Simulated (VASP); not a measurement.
A run of VASP 6.6.1:

File INCAR:

```
  PREC = Accurate
  ENCUT = 1350
  EDIFF = 1E-6
  ISMEAR = 0
  SIGMA = 0.05
  LREAL = F
  LASPH = T
  NELM = 120
  ALGO = Normal
  ISIF = 2
  LWAVE = F
  LCHARG = T
  GGA = CA
  LELF = T
  LVHAR = T
  NBANDS = 24
  GGA_COMPAT = F
```

The input KPOINTS:

```
regular mesh
0
Gamma
  9 9 9
```

POSCAR

```
Ba2NF
1.0
    1.8499566304      1.0680729585      6.1410948888
   -1.8499566304      1.0680729585      6.1410948888
    0.0000000000     -2.1361459170      6.1410948888
Ba N F
2 1 1
Direct
    0.7576400200      0.7576400200      0.7576400200
    0.2423599800      0.2423599800      0.2423599800
    0.5000000000      0.5000000000      0.5000000000
    0.0000000000      0.0000000000      0.0000000000
```

Potentials or basis: VASP PAW LDA potentials, release 64 (Ba_sv, N_h, F_h).

The run is started by

```bash
$ cat potpaw_LDA.64/Ba_sv/POTCAR potpaw_LDA.64/N_h/POTCAR potpaw_LDA.64/F_h/POTCAR > POTCAR
$ mpirun -np 1 vasp_std > vasp.out
```

Hardware: 1 thread of Intel(R) Xeon(R) Platinum 8488C (Sapphire Rapids) (shared host).

Q: Estimate the wall time of this run.

A: Run time: 16 min on 1 thread of Intel(R) Xeon(R) Platinum 8488C (Sapphire Rapids), on a shared host, peak memory 1.2 GiB. Counts: scf iterations 14, k points 85.
